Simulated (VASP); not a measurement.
# Si2W (P3_121) in VASP: relaxation of cell and atoms with PBE

Aim: the relaxation of cell and atoms of Si2W with PBE.

Program: VASP 6.6.1. These are calculated values, not measurements. Logs are shortened: lines on timing, memory, paths and dates and some standing lists are left out, and cuts for length are marked.

### 1 The cell of the first run

The structure is trigonal, space group P3_121 (No. 152). The conventional cell has a = 5.242 Å, b = 5.242 Å, c = 5.767 Å, α = 90.00°, β = 90.00°, γ = 120.00°. Si (site symmetry 1) has 2 W at 1.71 to 1.72 Å within 2.3 Å. Within 2.3 Å of W (site symmetry 2) lie 4 Si at 1.71 to 1.72 Å.

### 2 Relaxation of cell and atoms, PBE

INCAR reads:

```
PREC = Accurate
ENCUT = 500
EDIFF = 1E-7
ISMEAR = 0
SIGMA = 0.1
LREAL = False
LASPH = True
NELM = 120
ALGO = Normal
ISIF = 3
LWAVE = False
LCHARG = False
GGA = PE
IBRION = 2
NSW = 90
EDIFFG = -0.04
GGA_COMPAT = False
NELMIN = 4
KPAR = 8
```

KPOINTS reads:

```
regular mesh
0
Gamma
  6 6 4
```

POSCAR reads:

```
Si2W
1.0
    5.2422917671      0.0000000000      0.0000000000
   -2.6211458836      4.5399578443      0.0000000000
    0.0000000000      0.0000000000      5.7672692887
Si W
6 3
Direct
    0.4150000000      0.2720000000      0.2130000000
    0.7280000000      0.1430000000      0.5463333333
    0.8570000000      0.5850000000      0.8796666667
    0.2720000000      0.4150000000      0.7870000000
    0.1430000000      0.7280000000      0.4536666667
    0.5850000000      0.8570000000      0.1203333333
    0.4650000000      0.0000000000      0.3333333333
    0.0000000000      0.4650000000      0.6666666667
    0.5350000000      0.5350000000      0.0000000000
```

Potentials or basis: VASP PAW PBE potentials, release 64 (Si, W_sv).

Run with:

```bash
> cat potpaw_PBE.64/Si/POTCAR potpaw_PBE.64/W_sv/POTCAR > POTCAR
> mpirun -np 8 vasp_std > vasp.out
```

OUTCAR:

```text
PREC = Accurate
   ENCUT = 500
   EDIFF = 1E-7
   ISMEAR = 0
   LREAL = False
   LASPH = True
   NELM = 120
   ISIF = 3
   GGA = PE
   IBRION = 2
   NSW = 90
   EDIFFG = -0.04
   NELMIN = 4

 ion  position               nearest neighbor table
   1  0.415  0.272  0.213-   9 1.71   7 1.72   4 2.78   6 2.78   6 2.78   3 2.82   2 2.82   5 2.83

   2  0.728  0.143  0.546-   7 1.71   8 1.72   6 2.78   5 2.78   5 2.78   1 2.82   3 2.82   4 2.83

   3  0.857  0.585  0.880-   8 1.71   9 1.72   5 2.78   4 2.78   4 2.78   1 2.82   2 2.82   6 2.83

   4  0.272  0.415  0.787-   9 1.71   8 1.72   1 2.78   3 2.78   3 2.78   6 2.82   5 2.82   2 2.83

   5  0.143  0.728  0.454-   8 1.71   7 1.72   3 2.78   2 2.78   2 2.78   4 2.82   6 2.82   1 2.83

   6  0.585  0.857  0.120-   7 1.71   9 1.72   2 2.78   1 2.78   1 2.78   4 2.82   5 2.82   3 2.83

   7  0.465  0.000  0.333-   2 1.71   6 1.71   1 1.72   5 1.72   9 3.27   9 3.27   8 3.27   8 3.27

   8  0.000  0.465  0.667-   5 1.71   3 1.71   4 1.72   2 1.72   9 3.27   9 3.27   7 3.27   7 3.27

   9  0.535  0.535  0.000-   1 1.71   4 1.71   6 1.72   3 1.72   7 3.27   7 3.27   8 3.27   8 3.27

  LATTYP: Found a hexagonal cell.
 ALAT       =     5.2422917671
 C/A-ratio  =     1.1001427515

  Lattice vectors:

 A1 = (   5.2422917671,   0.0000000000,   0.0000000000)
 A2 = (  -2.6211458836,   4.5399578443,   0.0000000000)
 A3 = (   0.0000000000,   0.0000000000,   5.7672692887)

Analysis of symmetry for initial positions (statically):
=====================================================================
 Subroutine PRICEL returns:
 Original cell was already a primitive cell.

 Routine SETGRP: Setting up the symmetry group for a
 hexagonal supercell.

 Subroutine GETGRP returns: Found  6 space group operations
 (whereof  2 operations were pure point group operations)
 out of a pool of 24 trial point group operations.

The static configuration has the point symmetry C_2 .
 The point group associated with its full space group is D_3 .

Analysis of symmetry for dynamics (positions and initial velocities):
=====================================================================
 Subroutine PRICEL returns:
 Original cell was already a primitive cell.

 Routine SETGRP: Setting up the symmetry group for a
 hexagonal supercell.

 Subroutine GETGRP returns: Found  6 space group operations
 (whereof  2 operations were pure point group operations)
 out of a pool of 24 trial point group operations.

The dynamic configuration has the point symmetry C_2 .
 The point group associated with its full space group is D_3 .

 Subroutine INISYM returns: Found  6 space group operations
 (whereof  2 operations are pure point group operations),
 and found     1 'primitive' translations

----------------------------------------------------------------------------------------

                                     Primitive cell

  volume of cell :     137.2598

  direct lattice vectors                    reciprocal lattice vectors
     5.242291767  0.000000000  0.000000000     0.190756265  0.110133181  0.000000000
    -2.621145884  4.539957844  0.000000000     0.000000000  0.220266362  0.000000000
     0.000000000  0.000000000  5.767269289     0.000000000  0.000000000  0.173392285

  length of vectors
     5.242291767  5.242291767  5.767269289     0.220266362  0.220266362  0.173392285

  position of ions in fractional coordinates (direct lattice)
     0.415000000  0.272000000  0.213000000
     0.728000000  0.143000000  0.546333333
     0.857000000  0.585000000  0.879666667
     0.272000000  0.415000000  0.787000000
     0.143000000  0.728000000  0.453666667
     0.585000000  0.857000000  0.120333333
     0.465000000  0.000000000  0.333333333
     1.000000000  0.465000000  0.666666667
     0.535000000  0.535000000  0.000000000

  ion indices of the primitive-cell ions
   primitive index   ion index
                 1           1
                 2           2
                 3           3
                 4           4
                 5           5
                 6           6
                 7           7
                 8           8
                 9           9

----------------------------------------------------------------------------------------

 KPOINTS: regular mesh

Automatic generation of k-mesh.
 Grid dimensions read from file:
 generate k-points for:    6    6    4

 Generating k-lattice:

  Cartesian coordinates                     Fractional coordinates (reciprocal lattice)
     0.031792711  0.018355530  0.000000000     0.166666667  0.000000000  0.000000000
     0.000000000  0.036711060  0.000000000     0.000000000  0.166666667  0.000000000
     0.000000000  0.000000000  0.043348071     0.000000000  0.000000000  0.250000000

  Length of vectors
     0.036711060  0.036711060  0.043348071

  Shift w.r.t. Gamma in fractional coordinates (k-lattice)
     0.000000000  0.000000000  0.000000000

 Subroutine IBZKPT returns following result:
 ===========================================

 Found     24 irreducible k-points:

 Following reciprocal coordinates:
            Coordinates               Weight
  0.000000  0.000000  0.000000      1.000000
  0.166667 -0.000000  0.000000      6.000000
  0.333333  0.000000  0.000000      6.000000
  0.500000  0.000000  0.000000      3.000000
  0.166667  0.166667  0.000000      6.000000
  0.333333  0.166667  0.000000     12.000000
[... 16 lines left out ...]
  0.333333  0.166667  0.500000     12.000000
  0.333333  0.333333  0.500000      2.000000
   k-points           NKPTS =     24   k-points in BZ     NKDIM =     24   number of bands    NBANDS=     39
   number of dos      NEDOS =    301   number of ions     NIONS =      9
   total plane-waves  NPLWV =  67200
   dimension x,y,z NGX =    40 NGY =   40 NGZ =   42
   dimension x,y,z NGXF=    80 NGYF=   80 NGZF=   84
   ions per type =               6   3
   NGX,Y,Z   is equivalent  to a cutoff of  12.68, 12.68, 12.11 a.u.
   NGXF,Y,Z  is equivalent  to a cutoff of  25.37, 25.37, 24.21 a.u.
 SYSTEM =  unknown system
   PREC   = accura    normal or accurate (medium, high low for compatibility)
   ISTART =      0    job   : 0-new  1-cont  2-samecut
   ICHARG =      2    charge: 1-file 2-atom 10-const
   ISPIN  =      1    spin polarized calculation?
   LNONCOLLINEAR =      F non collinear calculations
   LSORBIT =      F    spin-orbit coupling
   LASPH  =      T    aspherical Exc in radial PAW
   ENCUT  =  500.0 eV  36.75 Ry    6.06 a.u.   9.56  9.56 10.52*2*pi/ulx,y,z
   NELM   =    120;   NELMIN=  4; NELMDL= -5     # of ELM steps
   EDIFF  = 0.1E-06   stopping-criterion for ELM
   LREAL  =      F    real-space projection
   EDIFFG = -.4E-01   stopping-criterion for IOM
   NSW    =     90    number of steps for IOM
   IBRION =      2    ionic relax: 0-MD 1-quasi-New 2-CG
   NFREE  =      1    steps in history (QN), initial steepest desc. (CG)
   ISIF   =      3    stress and relaxation
   ISYM   =      2    0-nonsym 1-usesym 2-fastsym
   POTIM  = 0.5000    time-step for ionic-motion
   TEBEG  =    0.0;   TEEND  =   0.0 temperature during run
   PSTRESS=    0.0 pullay stress
   NELECT =      66.0000    total number of electrons
   NUPDOWN=      -1.0000    fix difference up-down
   EMIN   =  10.00;   EMAX   =-10.00  energy-range for DOS
   EFERMI =   0.00;   METHOD = LEGACY
   ISMEAR =     0;   SIGMA  =   0.10  broadening in eV -4-tet -1-fermi 0-gaus
   EFERMI_NEDOS =   21; number of points for ismear=-14 and -15
   IALGO  =     38    algorithm
   IMIX   =      4    mixing-type and parameters
     AMIX     =   0.40;   BMIX     =  1.00
     AMIX_MAG =   1.60;   BMIX_MAG =  1.00
  volume/ion in A,a.u.               =      15.25       102.92
  Fermi-wavevector in a.u.,A,eV,Ry     =   1.282552  2.423672 22.380771  1.644940
  Thomas-Fermi vector in A             =   2.414857
   LORBIT       =      0    0 simple, 1 ext, 2 COOP (PROOUT), +10 PAW based schemes
   GGA     = PE    functional components
   LHFCALC =     F    Hartree Fock is set to
   AEXX    =    0.0000 exact exchange contribution
   IVDW    =     0    specifies the selected vdW correction
   LEPSILON=     F    determine dielectric tensor
   LRPA    =     F    only Hartree local field effects (RPA)
 conjugate gradient relaxation of ions
 non-spin polarized calculation
 Gauss-broadening in eV      SIGMA  =   0.10
  energy-cutoff  :      500.00
  volume of cell :      137.26
 maximum number of plane-waves:      3513
 NGX is ok and might be reduce to    40

--------------------------------------- Ionic step        1  -------------------------------------------

 number of electron      66.0000003 magnetization

 Free energy of the ion-electron system (eV)
  ---------------------------------------------------
  ext. energy  EPLUGINS =         0.00000000
  ---------------------------------------------------
  free energy    TOTEN  =        15.55493553 eV

  energy without entropy =       15.55799508  energy(sigma->0) =       15.55646530

------------------------ aborting loop because EDIFF is reached ----------------------------------------

  FORCE on cell =-STRESS in cart. coord.  units (eV):
  Direction    XX          YY          ZZ          XY          YZ          ZX
  --------------------------------------------------------------------------------------
  -------------------------------------------------------------------------------------
  Total      176.9402071    176.9402071    183.0682855     -0.0000000      0.0000000      0.0000000
  in kB     2065.3510259   2065.3510258   2136.8815902     -0.0000000      0.0000000      0.0000000
  external PRESSURE =    2089.1945473 kB  Pullay stress =       0.0000000 kB
[... 1046 lines left out ...]
     38      -2.1092      0.00021
     39      -2.1081      0.00020

------------------------ aborting loop EDIFF was not reached (unconverged)  ----------------------------

  FORCE on cell =-STRESS in cart. coord.  units (eV):
  Direction    XX          YY          ZZ          XY          YZ          ZX
  --------------------------------------------------------------------------------------
  -------------------------------------------------------------------------------------
  Total      -75.0032608    -75.0032608    -85.2343612      0.0000000     -0.0000000      0.0000000
  in kB     -116.3906155   -116.3906155   -132.2673129      0.0000000     -0.0000000      0.0000000
  external PRESSURE =    -121.6828479 kB  Pullay stress =       0.0000000 kB

 VOLUME and BASIS-vectors are now :
 -----------------------------------------------------------------------------
  energy-cutoff  :      500.00
  volume of cell :     1032.46
      direct lattice vectors                 reciprocal lattice vectors
    10.214352253 -0.000000000  0.000000000     0.097901460  0.056523434  0.000000000
    -5.107176127  8.845888534  0.000000000     0.000000000  0.113046869 -0.000000000
    -0.000000000  0.000000000 11.426690625    -0.000000000 -0.000000000  0.087514402
[... 3106 lines left out ...]
     38       9.1396      0.00000
     39       9.1396      0.00000

[... ionic steps 4 to 64 ...]

--------------------------------------- Ionic step       65  -------------------------------------------

 number of electron      65.9999986 magnetization

------------------------ aborting loop because EDIFF is reached ----------------------------------------

  FORCE on cell =-STRESS in cart. coord.  units (eV):
  Direction    XX          YY          ZZ          XY          YZ          ZX
  --------------------------------------------------------------------------------------
  -------------------------------------------------------------------------------------
  Total        0.3414772      0.3414772     -0.7049715     -0.0000000      0.0000000     -0.0000000
  in kB        4.4638297      4.4638297     -9.2154700     -0.0000000      0.0000000     -0.0000000
  external PRESSURE =      -0.0959369 kB  Pullay stress =       0.0000000 kB
[... 71 lines left out ...]
  energy  without entropy=      -73.8268423654  energy(sigma->0) =      -73.82801184

--------------------------------------- Ionic step       67  -------------------------------------------

 number of electron      65.9999994 magnetization

 Free energy of the ion-electron system (eV)
  ---------------------------------------------------
  ext. energy  EPLUGINS =         0.00000000
  ---------------------------------------------------
  free energy    TOTEN  =       -73.83078574 eV

  energy without entropy =      -73.82841989  energy(sigma->0) =      -73.82960281

 E-fermi :  12.4241     XC(G=0): -12.4786

 val. band max:       12.4199510517   @ k =   0.5000   0.0000   0.5000
 cond. band min:      12.4284959559   @ k =   0.5000   0.0000   0.0000
 fundamental gap:      0.0085449042
 Fermi energy:        12.4240665372

 k-point     1 :       0.0000    0.0000    0.0000
  band No.  band energies     occupation
      1     -61.9452      2.00000
      2     -61.9333      2.00000
      3     -61.9333      2.00000
      4     -26.3116      2.00000
      5     -26.3053      2.00000
      6     -26.3053      2.00000
[... 997 lines left out ...]
     38      14.0888      0.00000
     39      14.6184      0.00000

------------------------ aborting loop because EDIFF is reached ----------------------------------------

  FORCE on cell =-STRESS in cart. coord.  units (eV):
  Direction    XX          YY          ZZ          XY          YZ          ZX
  --------------------------------------------------------------------------------------
```

It took 27 min on 8 MPI ranks of Intel Xeon Platinum 8259CL at 2.50GHz (Skylake/Cascade Lake), shared host; peak memory 0.36 GiB.

What came out:

- Free energy: -73.8308 eV
- Relaxed volume: 13.62 Å³/atom
- Relaxed cell: a = 4.617 Å, b = 4.617 Å, c = 6.639 Å, α = 90.00°, β = 90.00°, γ = 120.00°
- Space group after relaxing (to 0.1 Å): P6_422 (No. 181)
- Pressure after relaxing: 0.1 GPa
- Largest force after relaxing: 0.031 eV/Å
- Band gap on the k mesh: 0.01 eV (least direct gap 0.63 eV)

Forces in eV/Å, atoms in the order of the input:
```
Si   0.020 -0.011  0.022
Si  -0.001  0.022  0.022
Si  -0.019 -0.012  0.022
Si  -0.019  0.012 -0.022
Si   0.020  0.011 -0.022
Si  -0.001 -0.022 -0.022
W    0.028  0.000  0.000
W   -0.014  0.024  0.000
W   -0.014 -0.024  0.000
```

Stress tensor (GPa, compression positive):
```
0.00 0.00 0.00
0.00 0.00 0.00
0.00 0.00 0.32
```

Final structure:
```
Si W
1.0
     4.61659    0.00000    0.00000
    -2.30829    3.99808    0.00000
     0.00000    0.00000    6.63913
Si W
6 3
Cartesian
  -0.0029 1.3088 2.2114
  1.1763 3.3411 4.4244
  -1.1734 3.3462 6.6375
  1.1349 0.6519 4.4277
  2.3054 2.6893 2.2147
  3.4846 0.6570 0.0016
  2.3056 0.0000 2.2130
  -1.1528 1.9967 4.4261
  1.1555 2.0014 0.0000
```

Levels at points of the mesh, in eV from the valence-band top:
```tsv
k point	band 29	band 30	band 31	band 32	band 33	band 34	band 35	band 36	band 37	band 38
(0.00, 0.00, 0.00)	-3.41	-3.41	-3.07	-2.62	-0.95	2.19	2.19	2.26	2.30	2.56
(0.50, 0.00, 0.00)	-2.45	-2.30	-1.66	-1.19	-0.67	0.01	0.78	0.87	0.95	1.80
(0.00, 0.00, 0.50)	-2.77	-2.77	-2.64	-0.73	-0.73	1.75	1.98	1.98	2.23	2.39
(0.50, 0.00, 0.50)	-3.25	-2.98	-2.11	-1.29	0.00	0.63	1.04	1.24	1.41	1.76
```

Caveat: a cell axis changed by over 15 % at a fixed basis, so the end point is rough; spin-orbit coupling is left out, which moves the levels of the heavy elements. A k mesh can miss the band edges.
